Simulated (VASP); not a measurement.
# PtS2 (P-3m1) in VASP: single point with PBEsol

Aim: the single point of PtS2 with PBEsol.

All numbers are computed with VASP 6.6.1; they aren't measurements. Logs are shortened: lines on timing, memory, paths and dates and some standing lists are left out, and cuts for length are marked.

## (1) The cell of the first run

It takes space group P-3m1 (No. 164, trigonal). The conventional cell has a = 3.437 Å, b = 3.437 Å, c = 5.114 Å, α = 90.00°, β = 90.00°, γ = 120.00°. Pt (site symmetry -3m) has 6 S at 2.36 Å within 3.1 Å. Within 3.1 Å of S (site symmetry 3m) lie 3 Pt at 2.36 Å.

## (2) Single point, PBEsol (strain -0.030 along x and y, +0.015 along z)

Input file INCAR:

```
  ALGO = Normal
  EDIFF = 1E-6
  ENCUT = 520
  GGA = PS
  ISIF = 2
  ISMEAR = 0
  LASPH = T
  LCHARG = F
  LREAL = F
  LWAVE = F
  NBANDS = 18
  NELM = 80
  PREC = Accurate
  SIGMA = 0.05
```

Input file KPOINTS:

```
k-points
0
Gamma
  12 12 8
```

Input file POSCAR:

```
PtS2
1.0
    3.4369034915      0.0000000000      0.0000000000
   -1.7184517458      2.9764457340      0.0000000000
    0.0000000000      0.0000000000      5.1143820000
Pt S
1 2
Direct
    0.0000000000      0.0000000000      0.0000000000
    0.3333333333      0.6666666667      0.2500000000
    0.6666666667      0.3333333333      0.7500000000
```

Potentials or basis: VASP PAW PBE potentials, release 64 (Pt, S).

The run is started by

```sh
$ cat potpaw_PBE.64/Pt/POTCAR potpaw_PBE.64/S/POTCAR > POTCAR
$ mpirun -np 1 vasp_std > vasp.out
```

OUTCAR:

```text
EDIFF = 1E-6
   ENCUT = 520
   GGA = PS
   ISIF = 2
   ISMEAR = 0
   LASPH = T
   LREAL = F
   NELM = 80
   PREC = Accurate

 ion  position               nearest neighbor table
   1  0.000  0.000  0.000-   2 2.36   3 2.36   3 2.36   2 2.36   3 2.36   2 2.36
   2  0.333  0.667  0.250-   1 2.36   1 2.36   1 2.36
   3  0.667  0.333  0.750-   1 2.36   1 2.36   1 2.36

  LATTYP: Found a hexagonal cell.
 ALAT       =     3.4369034915
 C/A-ratio  =     1.4880784441

  Lattice vectors:

 A1 = (   3.4369034915,   0.0000000000,   0.0000000000)
 A2 = (  -1.7184517458,   2.9764457340,   0.0000000000)
 A3 = (   0.0000000000,   0.0000000000,   5.1143820000)

Analysis of symmetry for initial positions (statically):
=====================================================================
 Subroutine PRICEL returns:
 Original cell was already a primitive cell.

 Routine SETGRP: Setting up the symmetry group for a
 hexagonal supercell.

 Subroutine GETGRP returns: Found 12 space group operations
 (whereof 12 operations were pure point group operations)
 out of a pool of 24 trial point group operations.

The static configuration has the point symmetry D_3d.

Analysis of symmetry for dynamics (positions and initial velocities):
=====================================================================
 Subroutine PRICEL returns:
 Original cell was already a primitive cell.

 Routine SETGRP: Setting up the symmetry group for a
 hexagonal supercell.

 Subroutine GETGRP returns: Found 12 space group operations
 (whereof 12 operations were pure point group operations)
 out of a pool of 24 trial point group operations.

The dynamic configuration has the point symmetry D_3d.

 Subroutine INISYM returns: Found 12 space group operations
 (whereof 12 operations are pure point group operations),
 and found     1 'primitive' translations

----------------------------------------------------------------------------------------

                                     Primitive cell

  volume of cell :      52.3189

  direct lattice vectors                    reciprocal lattice vectors
     3.436903491  0.000000000  0.000000000     0.290959581  0.167985592  0.000000000
    -1.718451746  2.976445734  0.000000000     0.000000000  0.335971185  0.000000000
[... 85 lines left out ...]
   ENCUT  =  520.0 eV  38.22 Ry    6.18 a.u.   6.39  6.39  9.51*2*pi/ulx,y,z
   NELM   =     80;   NELMIN=  2; NELMDL= -5     # of ELM steps
   EDIFF  = 0.1E-05   stopping-criterion for ELM
   LREAL  =      F    real-space projection
   EDIFFG = 0.1E-04   stopping-criterion for IOM
   NSW    =      0    number of steps for IOM
   IBRION =     -1    ionic relax: 0-MD 1-quasi-New 2-CG
   NFREE  =      0    steps in history (QN), initial steepest desc. (CG)
   ISIF   =      2    stress and relaxation
   ISYM   =      2    0-nonsym 1-usesym 2-fastsym
   POTIM  = 0.5000    time-step for ionic-motion
   TEBEG  =    0.0;   TEEND  =   0.0 temperature during run
   PSTRESS=    0.0 pullay stress
   NELECT =      22.0000    total number of electrons
   NUPDOWN=      -1.0000    fix difference up-down
   EMIN   =  10.00;   EMAX   =-10.00  energy-range for DOS
   EFERMI =   0.00;   METHOD = LEGACY
   ISMEAR =     0;   SIGMA  =   0.05  broadening in eV -4-tet -1-fermi 0-gaus
   EFERMI_NEDOS =   21; number of points for ismear=-14 and -15
   IALGO  =     38    algorithm
   IMIX   =      4    mixing-type and parameters
     AMIX     =   0.40;   BMIX     =  1.00
     AMIX_MAG =   1.60;   BMIX_MAG =  1.00
  volume/ion in A,a.u.               =      17.44       117.69
  Fermi-wavevector in a.u.,A,eV,Ry     =   1.226487  2.317724 20.466836  1.504270
  Thomas-Fermi vector in A             =   2.361486
   LORBIT       =      0    0 simple, 1 ext, 2 COOP (PROOUT), +10 PAW based schemes
   GGA     = PS    functional components
   LHFCALC =     F    Hartree Fock is set to
   AEXX    =    0.0000 exact exchange contribution
   IVDW    =     0    specifies the selected vdW correction
   LEPSILON=     F    determine dielectric tensor
   LRPA    =     F    only Hartree local field effects (RPA)
 non-spin polarized calculation
 Gauss-broadening in eV      SIGMA  =   0.05
  energy-cutoff  :      520.00
  volume of cell :       52.32
 maximum number of plane-waves:      1430
 NGX is ok and might be reduce to    28

 number of electron      21.9999997 magnetization

 Free energy of the ion-electron system (eV)
  ---------------------------------------------------
  ext. energy  EPLUGINS =         0.00000000
  ---------------------------------------------------
  free energy    TOTEN  =       -16.89401662 eV

  energy without entropy =      -16.89401662  energy(sigma->0) =      -16.89401662

 E-fermi :   7.5680     XC(G=0): -11.0978

 val. band max:        7.3379770435   @ k =   0.0000   0.1667   0.2500
 cond. band min:       7.9870259632   @ k =   0.2500   0.2500   0.0000
 fundamental gap:      0.6490489196
 Fermi energy:         7.5679828866

 k-point     1 :       0.0000    0.0000    0.0000
  band No.  band energies     occupation
      1      -8.2608      2.00000
      2      -5.3064      2.00000
      3      -0.1843      2.00000
      4       0.6651      2.00000
      5       0.6651      2.00000
      6       3.3478      2.00000
[... 481 lines left out ...]
      5       0.9976      2.00000
      6       2.6669      2.00000
[... 10 lines left out ...]
     17      16.7180      0.00000
     18      16.9167      0.00000

 [... further k-points ...]

------------------------ aborting loop because EDIFF is reached ----------------------------------------

  FORCE on cell =-STRESS in cart. coord.  units (eV):
  Direction    XX          YY          ZZ          XY          YZ          ZX
  --------------------------------------------------------------------------------------
  -------------------------------------------------------------------------------------
  Total        2.7710717      2.7710717      0.0404019     -0.0000000      0.0000000      0.0000000
  in kB       84.8593833     84.8593833      1.2372402     -0.0000000      0.0000000      0.0000000
  external PRESSURE =      56.9853356 kB  Pullay stress =       0.0000000 kB

 VOLUME and BASIS-vectors are now :
 -----------------------------------------------------------------------------
  energy-cutoff  :      520.00
  volume of cell :       52.32
      direct lattice vectors                 reciprocal lattice vectors
     3.436903491  0.000000000  0.000000000     0.290959581  0.167985592  0.000000000
    -1.718451746  2.976445734  0.000000000     0.000000000  0.335971185  0.000000000
     0.000000000  0.000000000  5.114382000     0.000000000  0.000000000  0.195527045

 POSITION                                       TOTAL-FORCE (eV/Angst)
 -----------------------------------------------------------------------------------
      0.00000      0.00000      0.00000         0.000000      0.000000      0.000000
     -0.00000      1.98430      1.27860         0.000000     -0.000000     -0.111060
      1.71845      0.99215      3.83579        -0.000000      0.000000      0.111060
 -----------------------------------------------------------------------------------
    total drift:                               -0.000000     -0.000000     -0.000000

  FREE ENERGIE OF THE ION-ELECTRON SYSTEM (eV)
  ---------------------------------------------------
  free  energy   TOTEN  =       -16.8940166223 eV

  energy  without entropy=      -16.8940166223  energy(sigma->0) =      -16.89401662
```

OSZICAR:

```text
N       E                     dE             d eps       ncg     rms          rms(c)
DAV:   1     0.110845301340E+03    0.11085E+03   -0.10551E+04  4756   0.110E+03
DAV:   2    -0.128824458674E+02   -0.12373E+03   -0.11971E+03  5832   0.222E+02
DAV:   3    -0.181676113632E+02   -0.52852E+01   -0.52496E+01  6022   0.465E+01
DAV:   4    -0.182189891961E+02   -0.51378E-01   -0.51353E-01  6092   0.510E+00
DAV:   5    -0.182197227926E+02   -0.73360E-03   -0.73354E-03  6102   0.600E-01    0.201E+01
DAV:   6    -0.171241658792E+02    0.10956E+01   -0.54602E+00  4940   0.233E+01    0.125E+01
DAV:   7    -0.169265080599E+02    0.19766E+00   -0.10280E+00  4874   0.106E+01    0.595E+00
DAV:   8    -0.168970676386E+02    0.29440E-01   -0.59222E-02  5320   0.194E+00    0.114E+00
DAV:   9    -0.168939104656E+02    0.31572E-02   -0.84677E-03  5366   0.930E-01    0.207E-01
DAV:  10    -0.168940085569E+02   -0.98091E-04   -0.13971E-03  5838   0.257E-01    0.118E-01
DAV:  11    -0.168940158889E+02   -0.73320E-05   -0.90540E-05  5870   0.715E-02    0.528E-02
DAV:  12    -0.168940166223E+02   -0.73334E-06   -0.96255E-06  5614   0.268E-02
   1 F= -.16894017E+02 E0= -.16894017E+02  d E =-.948331E-13
```

Run time: 2.3 min. Hardware: 1 thread of Intel Xeon Platinum 8175M at 2.50GHz (Skylake/Cascade Lake), shared host; peak memory 0.26 GiB.

Results:

- Free energy: -16.8940 eV
- Pressure: 5.7 GPa
- Largest force: 0.111 eV/Å
- Band gap on the k mesh: 0.65 eV (least direct gap 0.87 eV)

Forces in eV/Å, atoms in the order of the input:
```
Pt   0.000  0.000  0.000
S    0.000  0.000 -0.111
S    0.000  0.000  0.111
```

Caveat: the cell differs from its parent crystal (strain -0.030 along x and y, +0.015 along z); the stress differs along the axes, from 0 to 8 GPa; the PAW data sets were made with another functional, which shifts forces and pressure a little; spin-orbit coupling is left out, which moves the levels of the heavy elements. A k mesh can miss the band edges.
